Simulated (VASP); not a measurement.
Here is a VASP 6.6.1 calculation.

File POSCAR:

```
K2S
1.0
    0.0000000000      3.7069394613      3.7069394613
    3.7069394613      0.0000000000      3.7069394613
    3.7069394613      3.7069394613      0.0000000000
K S
2 1
Direct
    0.2500000000      0.2500000000      0.2500000000
    0.7500000000      0.7500000000      0.7500000000
    0.0000000000      0.0000000000      0.0000000000
```

The input INCAR.step1:

```
SYSTEM = K2S
PREC = Accurate
ENCUT = 400
EDIFF = 1E-5
ISMEAR = 0
SIGMA = 0.01
LREAL = .FALSE.
LASPH = .TRUE.
NELM = 120
ALGO = Normal
ISIF = 2
LWAVE = .TRUE.
LCHARG = .FALSE.
NBANDS = 19
GGA = PE
GGA_COMPAT = .FALSE.
```

INCAR.step2

```
SYSTEM = K2S
PREC = Accurate
ENCUT = 400
EDIFF = 1E-6
ISMEAR = 0
SIGMA = 0.01
LREAL = .FALSE.
LASPH = .TRUE.
NELM = 120
ALGO = Normal
ISIF = 2
LWAVE = .FALSE.
LCHARG = .FALSE.
GGA = PE
LHFCALC = .TRUE.
AEXX = 0.25
PRECFOCK = Normal
NBANDS = 19
ISTART = 1
GGA_COMPAT = .FALSE.
```

File KPOINTS:

```
regular mesh
0
G
  4 4 4
  0 0 0
```

Potentials or basis: VASP PAW PBE potentials, release 64 (K_sv, S).

The run is started by

```sh
$ cat potpaw_PBE.64/K_sv/POTCAR potpaw_PBE.64/S/POTCAR > POTCAR
$ cp INCAR.step1 INCAR
$ mpirun -np 1 vasp_std > vasp.out
$ cp INCAR.step2 INCAR
$ mpirun -np 1 vasp_std > vasp.out
```

Problem. Predict the band gap on the k mesh.

Solution. 4.01 eV (least direct gap 4.19 eV).

Problem. Predict the pressure.

Solution. 0.1 GPa.

Caveat: the PAW data sets were made with another functional, which shifts forces and pressure a little. A k mesh can miss the band edges.

The PBE0 single point behind this (3 atoms in its input) took 36 min of wall time on one MPI rank of Intel Xeon Platinum 8259CL (Skylake/Cascade Lake). The host was shared, so the time is rough.
